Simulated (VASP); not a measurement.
Input of a VASP 6.6.1 run:

INCAR

```
SYSTEM = LiNbO3
  ALGO = Normal
  EDIFF = 1E-7
  ENCUT = 520
  GGA = PE
  ISIF = 2
  ISMEAR = 0
  LASPH = .TRUE.
  LCHARG = .FALSE.
  LREAL = .FALSE.
  LWAVE = .FALSE.
  NBANDS = 45
  NELM = 60
  PREC = Accurate
  SIGMA = 0.05
```

The input KPOINTS:

```
k-points
0
G
  6 6 6
  0 0 0
```

File POSCAR:

```
LiNbO3
1.0
    2.5533623201      1.4741844229      4.6712912526
   -2.5533623201      1.4741844229      4.6712912526
    0.0000000000     -2.9483688457      4.6712912526
Li Nb O
2 2 6
Direct
    0.2815913687      0.2815913687      0.2815913687
    0.7815913687      0.7815913687      0.7815913687
    0.0004900497      0.0004900497      0.0004900497
    0.5004900497      0.5004900497      0.5004900497
    0.1104619503      0.3580262714      0.7211003599
    0.7211003599      0.1104619503      0.3580262714
    0.3580262714      0.7211003599      0.1104619503
    0.2211003599      0.8580262714      0.6104619503
    0.8580262714      0.6104619503      0.2211003599
    0.6104619503      0.2211003599      0.8580262714
```

Potentials or basis: VASP PAW PBE potentials, release 64 (Li_sv, Nb_sv, O).

The run is started by

```sh
$ cat potpaw_PBE.64/Li_sv/POTCAR potpaw_PBE.64/Nb_sv/POTCAR potpaw_PBE.64/O/POTCAR > POTCAR
$ mpirun -np 1 vasp_std > vasp.out
```

Problem. What does it give for the band gap on the k mesh?

Solution. 3.72 eV (least direct gap 3.73 eV).

Problem. Estimate the largest force.

Solution. 0.512 eV/Å.

Forces on the atoms (eV/Å):
```
Li   0.000  0.000  0.027
Li   0.000  0.000  0.027
Nb   0.000  0.000 -0.455
Nb   0.000  0.000 -0.455
O   -0.327  0.367  0.143
O   -0.154 -0.467  0.143
O    0.482  0.100  0.143
O   -0.482  0.100  0.143
O    0.327  0.367  0.143
O    0.154 -0.467  0.143
```

 Expect the measured gap to be larger: semilocal functionals such as PBE lack the derivative discontinuity.

Cost: the PBE single point behind this (10 atoms in its input) needed 2.1 min (wall time) on one MPI rank of Intel Xeon 6975P-C (Granite Rapids). The host was shared with other jobs, which can slow a run.
